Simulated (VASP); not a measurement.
# PbO (P4/nmm) in VASP: relaxation of the atoms with PBE

Aim: the relaxation of the atoms of PbO with PBE.

All numbers are computed with VASP 6.6.1; they aren't measurements. Logs are shortened: lines on timing, memory, paths and dates and some standing lists are left out, and cuts for length are marked.

### Step 1. The cell of the first run

Symmetry: P4/nmm, No. 129, tetragonal system. The conventional cell has a = 3.974 Å, b = 3.974 Å, c = 5.022 Å, α = 90.00°, β = 90.00°, γ = 90.00°. Within 3.1 Å of Pb (site symmetry 4mm) lie 4 O at 2.31 Å. O (site symmetry -4m2) has 4 Pb at 2.31 Å and 4 O at 2.81 Å within 3.1 Å.

### Step 2. Relaxation of the atoms, PBE

Contents of INCAR:

```
PREC = Accurate ; ENCUT = 520
EDIFF = 1E-6 ; ISMEAR = -1
SIGMA = 0.02 ; LREAL = False
LASPH = True ; NELM = 100
ALGO = Normal ; ISIF = 2
LWAVE = False ; LCHARG = False
GGA = PE ; IBRION = 2
NSW = 80 ; EDIFFG = -0.02
```

Contents of KPOINTS:

```
Automatic mesh
0
Gamma
  6 6 5
```

Contents of POSCAR:

```
PbO
1.0
    3.9744000000      0.0000000000      0.0000000000
    0.0000000000      3.9744000000      0.0000000000
    0.0000000000      0.0000000000      5.0220000000
Pb O
2 2
Direct
    0.0000000000      0.5000000000      0.2351000000
    0.5000000000      0.0000000000      0.7649000000
    0.0000000000      0.0000000000      0.0000000000
    0.5000000000      0.5000000000      0.0000000000
```

Potentials or basis: VASP PAW PBE potentials, release 64 (Pb_d, O).

Command:

```
$ cat potpaw_PBE.64/Pb_d/POTCAR potpaw_PBE.64/O/POTCAR > POTCAR
$ mpirun -np 1 vasp_std > vasp.out
```

OUTCAR:

```text
PREC = Accurate
   ENCUT = 520
   EDIFF = 1E-6
   ISMEAR = -1
   LREAL = False
   LASPH = True
   NELM = 100
   ISIF = 2
   GGA = PE
   IBRION = 2
   NSW = 80
   EDIFFG = -0.02

 ion  position               nearest neighbor table
   1  0.000  0.500  0.235-   3 2.31   4 2.31   3 2.31   4 2.31   2 3.67   2 3.67   2 3.67   2 3.67
                             2 3.87   2 3.87   2 3.87   2 3.87
   2  0.500  0.000  0.765-   3 2.31   4 2.31   4 2.31   3 2.31   1 3.67   1 3.67   1 3.67   1 3.67
                             1 3.87   1 3.87   1 3.87   1 3.87
   3  0.000  0.000  0.000-   1 2.31   2 2.31   1 2.31   2 2.31
   4  0.500  0.500  0.000-   1 2.31   2 2.31   2 2.31   1 2.31

  LATTYP: Found a simple tetragonal cell.
 ALAT       =     3.9744000000
 C/A-ratio  =     1.2635869565

  Lattice vectors:

 A1 = (   3.9744000000,   0.0000000000,   0.0000000000)
 A2 = (   0.0000000000,   3.9744000000,   0.0000000000)
 A3 = (   0.0000000000,   0.0000000000,   5.0220000000)

Analysis of symmetry for initial positions (statically):
=====================================================================
 Subroutine PRICEL returns:
 Original cell was already a primitive cell.

 Routine SETGRP: Setting up the symmetry group for a
 simple tetragonal supercell.

 Subroutine GETGRP returns: Found 16 space group operations
 (whereof  8 operations were pure point group operations)
 out of a pool of 16 trial point group operations.

The static configuration has the point symmetry D_2d.
 The point group associated with its full space group is D_4h.

Analysis of symmetry for dynamics (positions and initial velocities):
=====================================================================
 Subroutine PRICEL returns:
 Original cell was already a primitive cell.

 Routine SETGRP: Setting up the symmetry group for a
 simple tetragonal supercell.

 Subroutine GETGRP returns: Found 16 space group operations
 (whereof  8 operations were pure point group operations)
 out of a pool of 16 trial point group operations.

The dynamic configuration has the point symmetry D_2d.
 The point group associated with its full space group is D_4h.

 Subroutine INISYM returns: Found 16 space group operations
 (whereof  8 operations are pure point group operations),
 and found     1 'primitive' translations

----------------------------------------------------------------------------------------

                                     Primitive cell

  volume of cell :      79.3268

  direct lattice vectors                    reciprocal lattice vectors
     3.974400000  0.000000000  0.000000000     0.251610306  0.000000000  0.000000000
     0.000000000  3.974400000  0.000000000     0.000000000  0.251610306  0.000000000
     0.000000000  0.000000000  5.022000000     0.000000000  0.000000000  0.199123855

  length of vectors
     3.974400000  3.974400000  5.022000000     0.251610306  0.251610306  0.199123855

  position of ions in fractional coordinates (direct lattice)
     0.000000000  0.500000000  0.235100000
     0.500000000  0.000000000  0.764900000
     0.000000000  0.000000000  0.000000000
     0.500000000  0.500000000  0.000000000

  ion indices of the primitive-cell ions
   primitive index   ion index
                 1           1
                 2           2
                 3           3
                 4           4

----------------------------------------------------------------------------------------

 KPOINTS: Automatic mesh

Automatic generation of k-mesh.
 Grid dimensions read from file:
 generate k-points for:    6    6    5

 Generating k-lattice:

  Cartesian coordinates                     Fractional coordinates (reciprocal lattice)
     0.041935051  0.000000000  0.000000000     0.166666667  0.000000000  0.000000000
     0.000000000  0.041935051  0.000000000     0.000000000  0.166666667  0.000000000
     0.000000000  0.000000000  0.039824771     0.000000000  0.000000000  0.200000000

  Length of vectors
     0.041935051  0.041935051  0.039824771

  Shift w.r.t. Gamma in fractional coordinates (k-lattice)
     0.000000000  0.000000000  0.000000000

 Subroutine IBZKPT returns following result:
 ===========================================

 Found     30 irreducible k-points:

 Following reciprocal coordinates:
            Coordinates               Weight
  0.000000  0.000000  0.000000      1.000000
  0.166667  0.000000  0.000000      4.000000
  0.333333  0.000000  0.000000      4.000000
  0.500000  0.000000  0.000000      2.000000
  0.166667  0.166667  0.000000      4.000000
  0.333333  0.166667  0.000000      8.000000
[... 16 lines left out ...]
  0.333333  0.000000  0.400000      8.000000
  0.500000  0.000000  0.400000      4.000000
 [... further k-points ...]
   k-points           NKPTS =     30   k-points in BZ     NKDIM =     30   number of bands    NBANDS=     24
   number of dos      NEDOS =    301   number of ions     NIONS =      4
   total plane-waves  NPLWV =  36000
   dimension x,y,z NGX =    30 NGY =   30 NGZ =   40
   dimension x,y,z NGXF=    60 NGYF=   60 NGZF=   80
   ions per type =               2   2
   NGX,Y,Z   is equivalent  to a cutoff of  12.55, 12.55, 13.24 a.u.
   NGXF,Y,Z  is equivalent  to a cutoff of  25.10, 25.10, 26.48 a.u.
 SYSTEM =  unknown system
   PREC   = accura    normal or accurate (medium, high low for compatibility)
   ISTART =      0    job   : 0-new  1-cont  2-samecut
   ICHARG =      2    charge: 1-file 2-atom 10-const
   ISPIN  =      1    spin polarized calculation?
   LNONCOLLINEAR =      F non collinear calculations
   LSORBIT =      F    spin-orbit coupling
   LASPH  =      T    aspherical Exc in radial PAW
   ENCUT  =  520.0 eV  38.22 Ry    6.18 a.u.   7.39  7.39  9.34*2*pi/ulx,y,z
   NELM   =    100;   NELMIN=  2; NELMDL= -5     # of ELM steps
   EDIFF  = 0.1E-05   stopping-criterion for ELM
   LREAL  =      F    real-space projection
   EDIFFG = -.2E-01   stopping-criterion for IOM
   NSW    =     80    number of steps for IOM
   IBRION =      2    ionic relax: 0-MD 1-quasi-New 2-CG
   NFREE  =      1    steps in history (QN), initial steepest desc. (CG)
   ISIF   =      2    stress and relaxation
   ISYM   =      2    0-nonsym 1-usesym 2-fastsym
   POTIM  = 0.5000    time-step for ionic-motion
   TEBEG  =    0.0;   TEEND  =   0.0 temperature during run
   PSTRESS=    0.0 pullay stress
   NELECT =      40.0000    total number of electrons
   NUPDOWN=      -1.0000    fix difference up-down
   EMIN   =  10.00;   EMAX   =-10.00  energy-range for DOS
   EFERMI =   0.00;   METHOD = LEGACY
   ISMEAR =    -1;   SIGMA  =   0.02  broadening in eV -4-tet -1-fermi 0-gaus
   EFERMI_NEDOS =   21; number of points for ismear=-14 and -15
   IALGO  =     38    algorithm
   IMIX   =      4    mixing-type and parameters
     AMIX     =   0.40;   BMIX     =  1.00
     AMIX_MAG =   1.60;   BMIX_MAG =  1.00
  volume/ion in A,a.u.               =      19.83       133.83
  Fermi-wavevector in a.u.,A,eV,Ry     =   1.303031  2.462372 23.101207  1.697891
  Thomas-Fermi vector in A             =   2.434060
   LORBIT       =      0    0 simple, 1 ext, 2 COOP (PROOUT), +10 PAW based schemes
   GGA     = PE    functional components
   LHFCALC =     F    Hartree Fock is set to
   AEXX    =    0.0000 exact exchange contribution
   IVDW    =     0    specifies the selected vdW correction
   LEPSILON=     F    determine dielectric tensor
   LRPA    =     F    only Hartree local field effects (RPA)
 conjugate gradient relaxation of ions
 non-spin polarized calculation
  energy-cutoff  :      520.00
  volume of cell :       79.33
 maximum number of plane-waves:      2186
 NGX is ok and might be reduce to    30

--------------------------------------- Ionic step        1  -------------------------------------------

 number of electron      39.9999997 magnetization

 Free energy of the ion-electron system (eV)
  ---------------------------------------------------
  ext. energy  EPLUGINS =         0.00000000
  ---------------------------------------------------
  free energy    TOTEN  =       -21.41097199 eV

  energy without entropy =      -21.41097199  energy(sigma->0) =      -21.41097199

------------------------ aborting loop because EDIFF is reached ----------------------------------------

  FORCE on cell =-STRESS in cart. coord.  units (eV):
  Direction    XX          YY          ZZ          XY          YZ          ZX
  --------------------------------------------------------------------------------------
  -------------------------------------------------------------------------------------
  Total        2.6151841      2.6151841      2.1187595      0.0000000      0.0000000      0.0000000
  in kB       52.8193425     52.8193425     42.7929653      0.0000000      0.0000000      0.0000000
  external PRESSURE =      49.4772167 kB  Pullay stress =       0.0000000 kB
[... 61 lines left out ...]
  energy  without entropy=      -21.4248378600  energy(sigma->0) =      -21.42483786

--------------------------------------- Ionic step        3  -------------------------------------------

 number of electron      39.9999995 magnetization

 Free energy of the ion-electron system (eV)
  ---------------------------------------------------
  ext. energy  EPLUGINS =         0.00000000
  ---------------------------------------------------
  free energy    TOTEN  =       -21.42526940 eV

  energy without entropy =      -21.42526940  energy(sigma->0) =      -21.42526940

 E-fermi :   5.5903     XC(G=0):  -9.8573

 val. band max:        5.1608836936   @ k =   0.0000   0.0000   0.0000
 cond. band min:       6.2680109073   @ k =   0.5000   0.5000   0.0000
 fundamental gap:      1.1071272137
 Fermi energy:         5.5902785015

 k-point     1 :       0.0000    0.0000    0.0000
  band No.  band energies     occupation
      1     -13.1539      2.00000
      2     -12.6232      2.00000
      3     -10.8774      2.00000
      4     -10.8774      2.00000
      5     -10.8188      2.00000
      6     -10.8064      2.00000
[... 637 lines left out ...]
     23      11.4434      0.00000
     24      11.4434      0.00000

 [... further k-points ...]

------------------------ aborting loop because EDIFF is reached ----------------------------------------

  FORCE on cell =-STRESS in cart. coord.  units (eV):
  Direction    XX          YY          ZZ          XY          YZ          ZX
  --------------------------------------------------------------------------------------
  -------------------------------------------------------------------------------------
  Total        1.9389419      1.9389419      1.1151788      0.0000000      0.0000000      0.0000000
  in kB       39.1611572     39.1611572     22.5234666      0.0000000      0.0000000      0.0000000
  external PRESSURE =      33.6152604 kB  Pullay stress =       0.0000000 kB
[... 19 lines left out ...]
  FREE ENERGIE OF THE ION-ELECTRON SYSTEM (eV)
  ---------------------------------------------------
  free  energy   TOTEN  =       -21.4252693983 eV

  energy  without entropy=      -21.4252693983  energy(sigma->0) =      -21.42526940

 reached required accuracy - stopping structural energy minimisation
```

Run time: 2.2 min. Hardware: 1 thread of Intel Xeon (Emerald Rapids), shared host; peak memory 0.21 GiB.

Results:

```yaml
Free_energy: -21.4253 eV
Energy_gained_by_relaxing: 3.6 meV/atom
Ionic_steps: 3
Pressure_after_relaxing: 3.4 GPa
Band_gap_on_the_k_mesh: 1.11 eV (least direct gap 2.07 eV)
```

Step by step:
| step | energy change (eV) | largest force (eV/Å) | pressure (GPa) |
| --- | --- | --- | --- |
| 1 | 0.0000 | 0.4952 | 4.95 |
| 2 | -0.0139 | 0.0850 | 3.64 |
| 3 | -0.0143 | 0.0007 | 3.36 |

Final structure:
```cif
data_structure
_symmetry_space_group_name_H-M 'P 1'
_symmetry_Int_Tables_number 1
_cell_length_a 3.9744
_cell_length_b 3.9744
_cell_length_c 5.0220
_cell_angle_alpha 90.000
_cell_angle_beta 90.000
_cell_angle_gamma 90.000
_cell_volume 79.33
loop_
_atom_site_label
_atom_site_type_symbol
_atom_site_fract_x
_atom_site_fract_y
_atom_site_fract_z
_atom_site_occupancy
Pb1 Pb 0.00000 0.50000 0.24084 1
Pb2 Pb 0.50000 0.00000 0.75916 1
O1 O 0.00000 0.00000 0.00000 1
O2 O 0.50000 0.50000 0.00000 1
```

Caveat: spin-orbit coupling is left out, which moves the levels of the heavy elements.
